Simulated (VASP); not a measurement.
# BN (P1) in VASP: further runs

BN is run at these levels: PBE; tasks: single point.

Program: VASP 6.6.1. These are calculated values, not measurements. Logs are shortened: lines on timing, memory, paths and dates and some standing lists are left out, and cuts for length are marked.

## 1. The cell of the first run

The typed cell holds 12 atoms: a = 2.563 Å, b = 2.563 Å, c = 12.567 Å, α = 88.83°, β = 87.66°, γ = 60.00°.

## 2. Single point, PBE (the part above a cut slid along it)

INCAR

```
SYSTEM = BN
PREC = Accurate
ENCUT = 520
EDIFF = 1E-6
ISMEAR = 0
SIGMA = 0.05
LREAL = .FALSE.
LASPH = .TRUE.
NELM = 80
ALGO = Normal
ISIF = 2
LWAVE = .FALSE.
LCHARG = .FALSE.
GGA = PE
NBANDS = 36
```

KPOINTS

```
Automatic mesh
0
G
  10 10 2
  0 0 0
```

POSCAR

```
BN
1.0
    1.8123485118     -1.8123485118      0.0000000000
    1.8123485118      0.0000000000     -1.8123485118
    7.6118637498      6.8869243450      7.2493940474
B N
6 6
Direct
    0.9208400000      0.0000000000      0.3958000000
    0.2875066667      0.3333333333      0.2291333333
    0.5541733333      0.6666666667      0.5624666667
    0.8208400000      1.0000000000      0.8958000000
    0.1875066667      0.3333333333      0.7291333333
    0.6541733333      0.6666666667      0.0624666667
    0.5791733333      0.6666666667      0.4374666667
   -0.0541600000      0.0000000000      0.2708000000
    0.2125066667      0.3333333333      0.6041333333
    0.4791733333      0.6666666667      0.9374666667
   -0.1541600000      0.0000000000      0.7708000000
    0.3125066667      0.3333333333      0.1041333333
```

Potentials or basis: VASP PAW PBE potentials, release 64 (B, N).

On the command line:

```bash
$ cat potpaw_PBE.64/B/POTCAR potpaw_PBE.64/N/POTCAR > POTCAR
$ mpirun -np 1 vasp_std > vasp.out
```

OUTCAR:

```text
SYSTEM = BN
   PREC = Accurate
   ENCUT = 520
   EDIFF = 1E-6
   ISMEAR = 0
   LREAL = .FALSE.
   LASPH = .TRUE.
   NELM = 80
   ISIF = 2
   GGA = PE

 ion  position               nearest neighbor table
   1  0.921  0.000  0.396-   8 1.57   7 1.57   7 1.57   7 1.57
   2  0.288  0.333  0.229-  12 1.57   8 1.57   8 1.57   8 1.57
   3  0.554  0.667  0.562-   9 1.57   9 1.57   9 1.57   7 1.57
   4  0.821  0.000  0.896-  11 1.57  10 1.57  10 1.57  10 1.57
   5  0.188  0.333  0.729-   9 1.57  11 1.57  11 1.57  11 1.57
   6  0.654  0.667  0.062-  12 1.57  12 1.57  12 1.57  10 1.65
   7  0.579  0.667  0.437-   3 1.57   1 1.57   1 1.57   1 1.57
   8  0.946  0.000  0.271-   1 1.57   2 1.57   2 1.57   2 1.57
   9  0.213  0.333  0.604-   3 1.57   3 1.57   3 1.57   5 1.57
  10  0.479  0.667  0.937-   4 1.57   4 1.57   4 1.57   6 1.65
  11  0.846  0.000  0.771-   4 1.57   5 1.57   5 1.57   5 1.57
  12  0.313  0.333  0.104-   6 1.57   6 1.57   6 1.57   2 1.57

  LATTYP: Found a base centered monoclinic cell.
 ALAT       =     2.5630478451
 B/A-ratio  =     1.7320508076
 C/A-ratio  =     4.9030602690
 COS(beta)  =    -0.0407908508

  Lattice vectors:

 A1 = (   0.0000000000,   1.8123485118,  -1.8123485118)
 A2 = (  -1.8123485118,   0.0000000000,   1.8123485118)
 A3 = (   7.6118637498,   6.8869243450,   7.2493940474)

Analysis of symmetry for initial positions (statically):
=====================================================================
 Subroutine PRICEL returns:
 Original cell was already a primitive cell.

 Routine SETGRP: Setting up the symmetry group for a
 base centered monoclinic supercell.

 Subroutine GETGRP returns: Found  1 space group operations
 (whereof  1 operations were pure point group operations)
 out of a pool of  4 trial point group operations.

The static configuration has the point symmetry C_1 .

Analysis of symmetry for dynamics (positions and initial velocities):
=====================================================================
 Subroutine PRICEL returns:
 Original cell was already a primitive cell.

 Routine SETGRP: Setting up the symmetry group for a
 base centered monoclinic supercell.

 Subroutine GETGRP returns: Found  1 space group operations
 (whereof  1 operations were pure point group operations)
 out of a pool of  4 trial point group operations.

The dynamic configuration has the point symmetry C_1 .

 Subroutine INISYM returns: Found  1 space group operations
 (whereof  1 operations are pure point group operations),
 and found     1 'primitive' translations

----------------------------------------------------------------------------------------

                                     Primitive cell

  volume of cell :      71.4342

  direct lattice vectors                    reciprocal lattice vectors
     1.812348512 -1.812348512  0.000000000     0.174727247 -0.377043007  0.174727247
     1.812348512  0.000000000 -1.812348512     0.183923418  0.183923418 -0.367846836
     7.611863750  6.886924345  7.249394047     0.045980855  0.045980855  0.045980855

  length of vectors
     2.563047845  2.563047845 12.566778057     0.450800013  0.450518526  0.079641176

  position of ions in fractional coordinates (direct lattice)
     0.920840000  0.000000000  0.395800000
     0.287506667  0.333333333  0.229133333
     0.554173333  0.666666667  0.562466667
     0.820840000  0.000000000  0.895800000
     0.187506667  0.333333333  0.729133333
     0.654173333  0.666666667  0.062466667
     0.579173333  0.666666667  0.437466667
     0.945840000  0.000000000  0.270800000
     0.212506667  0.333333333  0.604133333
     0.479173333  0.666666667  0.937466667
     0.845840000  0.000000000  0.770800000
     0.312506667  0.333333333  0.104133333

  ion indices of the primitive-cell ions
   primitive index   ion index
                 1           1
                 2           2
                 3           3
                 4           4
                 5           5
                 6           6
                 7           7
                 8           8
                 9           9
                10          10
                11          11
                12          12

----------------------------------------------------------------------------------------

 KPOINTS: Automatic mesh

Automatic generation of k-mesh.
 Grid dimensions read from file:
 generate k-points for:   10   10    2

 Generating k-lattice:

  Cartesian coordinates                     Fractional coordinates (reciprocal lattice)
     0.017472725 -0.037704301  0.017472725     0.100000000  0.000000000  0.000000000
     0.018392342  0.018392342 -0.036784684     0.000000000  0.100000000  0.000000000
     0.022990427  0.022990427  0.022990427     0.000000000  0.000000000  0.500000000

  Length of vectors
     0.045080001  0.045051853  0.039820588

  Shift w.r.t. Gamma in fractional coordinates (k-lattice)
     0.000000000  0.000000000  0.000000000

 Subroutine IBZKPT returns following result:
 ===========================================

 Found    104 irreducible k-points:

 Following reciprocal coordinates:
            Coordinates               Weight
  0.000000  0.000000  0.000000      1.000000
  0.100000  0.000000  0.000000      2.000000
 -0.100000 -0.100000  0.000000      2.000000
  0.200000  0.000000  0.000000      2.000000
 -0.200000 -0.200000  0.000000      2.000000
  0.300000  0.000000  0.000000      2.000000
[... 16 lines left out ...]
  0.300000  0.400000  0.000000      2.000000
 -0.200000  0.100000 -0.000000      2.000000
 [... further k-points ...]
   k-points           NKPTS =    104   k-points in BZ     NKDIM =    104   number of bands    NBANDS=     36
   number of dos      NEDOS =    301   number of ions     NIONS =     12
   total plane-waves  NPLWV =  38400
   dimension x,y,z NGX =    20 NGY =   20 NGZ =   96
   dimension x,y,z NGXF=    40 NGYF=   40 NGZF=  192
   ions per type =               6   6
   NGX,Y,Z   is equivalent  to a cutoff of  12.97, 12.97, 12.70 a.u.
   NGXF,Y,Z  is equivalent  to a cutoff of  25.95, 25.95, 25.40 a.u.
 SYSTEM =  BN
   PREC   = accura    normal or accurate (medium, high low for compatibility)
   ISTART =      0    job   : 0-new  1-cont  2-samecut
   ICHARG =      2    charge: 1-file 2-atom 10-const
   ISPIN  =      1    spin polarized calculation?
   LNONCOLLINEAR =      F non collinear calculations
   LSORBIT =      F    spin-orbit coupling
   LASPH  =      T    aspherical Exc in radial PAW
   ENCUT  =  520.0 eV  38.22 Ry    6.18 a.u.   4.77  4.77 23.37*2*pi/ulx,y,z
   NELM   =     80;   NELMIN=  2; NELMDL= -5     # of ELM steps
   EDIFF  = 0.1E-05   stopping-criterion for ELM
   LREAL  =      F    real-space projection
   EDIFFG = 0.1E-04   stopping-criterion for IOM
   NSW    =      0    number of steps for IOM
   IBRION =     -1    ionic relax: 0-MD 1-quasi-New 2-CG
   NFREE  =      0    steps in history (QN), initial steepest desc. (CG)
   ISIF   =      2    stress and relaxation
   ISYM   =      2    0-nonsym 1-usesym 2-fastsym
   POTIM  = 0.5000    time-step for ionic-motion
   TEBEG  =    0.0;   TEEND  =   0.0 temperature during run
   PSTRESS=    0.0 pullay stress
   NELECT =      48.0000    total number of electrons
   NUPDOWN=      -1.0000    fix difference up-down
   EMIN   =  10.00;   EMAX   =-10.00  energy-range for DOS
   EFERMI =   0.00;   METHOD = LEGACY
   ISMEAR =     0;   SIGMA  =   0.05  broadening in eV -4-tet -1-fermi 0-gaus
   EFERMI_NEDOS =   21; number of points for ismear=-14 and -15
   IALGO  =     38    algorithm
   IMIX   =      4    mixing-type and parameters
     AMIX     =   0.40;   BMIX     =  1.00
     AMIX_MAG =   1.60;   BMIX_MAG =  1.00
  volume/ion in A,a.u.               =       5.95        40.17
  Fermi-wavevector in a.u.,A,eV,Ry     =   1.433903  2.709684 27.974638  2.056078
  Thomas-Fermi vector in A             =   2.553370
   LORBIT       =      0    0 simple, 1 ext, 2 COOP (PROOUT), +10 PAW based schemes
   GGA     = PE    functional components
   LHFCALC =     F    Hartree Fock is set to
   AEXX    =    0.0000 exact exchange contribution
   IVDW    =     0    specifies the selected vdW correction
   LEPSILON=     F    determine dielectric tensor
   LRPA    =     F    only Hartree local field effects (RPA)
 non-spin polarized calculation
 Gauss-broadening in eV      SIGMA  =   0.05
  energy-cutoff  :      520.00
  volume of cell :       71.43
 maximum number of plane-waves:      1942
   NGX =  9   NGY =  9   NGZ = 47

 number of electron      47.9999992 magnetization

 Free energy of the ion-electron system (eV)
  ---------------------------------------------------
  ext. energy  EPLUGINS =         0.00000000
  ---------------------------------------------------
  free energy    TOTEN  =      -103.92262148 eV

  energy without entropy =     -103.92262148  energy(sigma->0) =     -103.92262148

 E-fermi :   7.9727     XC(G=0): -12.7934

 val. band max:        7.6633979665   @ k =   0.0000   0.0000   0.0000
 cond. band min:      11.2164385680   @ k =   0.5000   0.0000   0.0000
 fundamental gap:      3.5530406015
 Fermi energy:         7.9727080310

 k-point     1 :       0.0000    0.0000    0.0000
  band No.  band energies     occupation
      1     -12.8371      2.00000
      2     -12.1873      2.00000
      3     -12.1148      2.00000
      4     -10.3358      2.00000
      5     -10.2605      2.00000
      6      -8.6189      2.00000
[... 28 lines left out ...]
     35      17.2771      0.00000
     36      17.3777      0.00000

 k-point     2 :       0.1000    0.0000    0.0000
  band No.  band energies     occupation
      1     -12.6227      2.00000
      2     -11.9870      2.00000
      3     -11.8947      2.00000
      4     -10.1666      2.00000
      5     -10.0446      2.00000
      6      -8.4577      2.00000
[... 28 lines left out ...]
     35      17.7361      0.00000
     36      17.9682      0.00000
[... 817 lines left out ...]
     35      18.7637      0.00000
     36      19.0217      0.00000

 k-point    24 :      -0.2000    0.1000   -0.0000
  band No.  band energies     occupation
      1     -11.3772      2.00000
      2     -10.7976      2.00000
      3     -10.6582      2.00000
      4      -9.1360      2.00000
      5      -8.9280      2.00000
      6      -7.6172      2.00000
[... 28 lines left out ...]
     35      18.7031      0.00000
     36      19.1745      0.00000

 [... further k-points ...]
[... 5 lines left out ...]
  --------------------------------------------------------------------------------------
  -------------------------------------------------------------------------------------
  Total       -4.7484824      3.5207798      1.5404481      0.7585565      3.4367255     -2.2268179
  in kB     -106.5023094     78.9665293     34.5502557     17.0134391     77.0813011    -49.9446408
  external PRESSURE =       2.3381586 kB  Pullay stress =       0.0000000 kB

 VOLUME and BASIS-vectors are now :
 -----------------------------------------------------------------------------
  energy-cutoff  :      520.00
  volume of cell :       71.43
      direct lattice vectors                 reciprocal lattice vectors
     1.812348512 -1.812348512  0.000000000     0.174727247 -0.377043007  0.174727247
     1.812348512  0.000000000 -1.812348512     0.183923418  0.183923418 -0.367846836
     7.611863750  6.886924345  7.249394047     0.045980855  0.045980855  0.045980855

 POSITION                                       TOTAL-FORCE (eV/Angst)
 -----------------------------------------------------------------------------------
      4.68166      1.05696      2.86931         0.026217      0.046363      0.038564
      2.86931      1.05696      1.05696        -0.063422      0.161058      0.126335
      6.49401      2.86931      2.86931         0.033810      0.038196      0.036061
      8.30636      4.68166      6.49401         0.024639      0.050925     -0.209786
      6.49401      4.68166      4.68166         0.014636      0.054352      0.034343
      2.86931     -0.75539     -0.75539        -1.700569      1.695259     -0.051236
      5.58783      1.96314      1.96314        -0.037292     -0.036043     -0.035532
      3.77548      0.15079      1.96314        -0.060913     -0.009586     -0.031519
      5.58783      3.77548      3.77548        -0.024024     -0.050420     -0.037149
      9.21253      5.58783      5.58783         1.830587     -1.985062     -0.236581
      7.40018      3.77548      5.58783         0.093571     -0.230005     -0.069037
      1.96314      0.15079      0.15079        -0.137240      0.264964      0.435537
 -----------------------------------------------------------------------------------
    total drift:                               -0.000386      0.000362      0.000181

  FREE ENERGIE OF THE ION-ELECTRON SYSTEM (eV)
  ---------------------------------------------------
  free  energy   TOTEN  =      -103.9226214832 eV

  energy  without entropy=     -103.9226214832  energy(sigma->0) =     -103.92262148
```

Wall time 3.8 min (1 thread of Intel Xeon Platinum 8488C (Sapphire Rapids), shared host); peak memory 0.31 GiB.

What came out:

```yaml
Free_energy: -103.9226 eV
Pressure: 0.2 GPa
Largest_force: 2.711 eV/Å
Band_gap_on_the_k_mesh: 3.55 eV (least direct gap 5.10 eV)
```

Forces in eV/Å, atoms in the order of the input:
```
B    0.026  0.046  0.039
B   -0.063  0.161  0.126
B    0.034  0.038  0.036
B    0.025  0.051 -0.210
B    0.015  0.054  0.034
B   -1.701  1.695 -0.051
N   -0.037 -0.036 -0.036
N   -0.061 -0.010 -0.032
N   -0.024 -0.050 -0.037
N    1.831 -1.985 -0.237
N    0.094 -0.230 -0.069
N   -0.137  0.265  0.436
```

Stress tensor (GPa, compression positive):
```
-10.65   1.70  -4.99
  1.70   7.90   7.71
 -4.99   7.71   3.46
```

Levels at points of the mesh, in eV from the valence-band top:
```tsv
k point	band 21	band 22	band 23	band 24	band 25	band 26	band 27	band 28
(0.00, 0.00, 0.00)	-0.84	-0.48	-0.36	0.00	7.49	8.33	8.45	8.70
(0.50, 0.00, 0.00)	-3.22	-3.16	-2.36	-1.55	3.55	5.47	5.81	7.91
(0.50, 0.50, 0.00)	-3.26	-3.15	-2.47	-2.22	4.31	5.82	6.04	7.75
(0.00, 0.50, 0.00)	-3.30	-3.09	-2.47	-1.82	4.10	5.84	5.89	7.98
(0.00, 0.00, 0.50)	-0.69	-0.52	-0.44	-0.33	7.49	8.42	8.60	8.71
(0.50, 0.00, 0.50)	-2.80	-2.72	-2.50	-1.72	3.85	4.65	6.89	7.10
(0.50, 0.50, 0.50)	-3.19	-2.82	-2.58	-2.45	4.69	4.98	6.92	7.22
(0.00, 0.50, 0.50)	-3.10	-2.79	-2.50	-2.05	4.62	4.71	7.02	7.20
```

Caveat: the cell differs from its parent crystal (the part above a cut slid along it); the stress differs along the axes, from -11 to 8 GPa; forces of over 1 eV/Å act on the atoms, so gaps and moduli don't describe the material at rest.

(Part 1 of 2 ends here.)
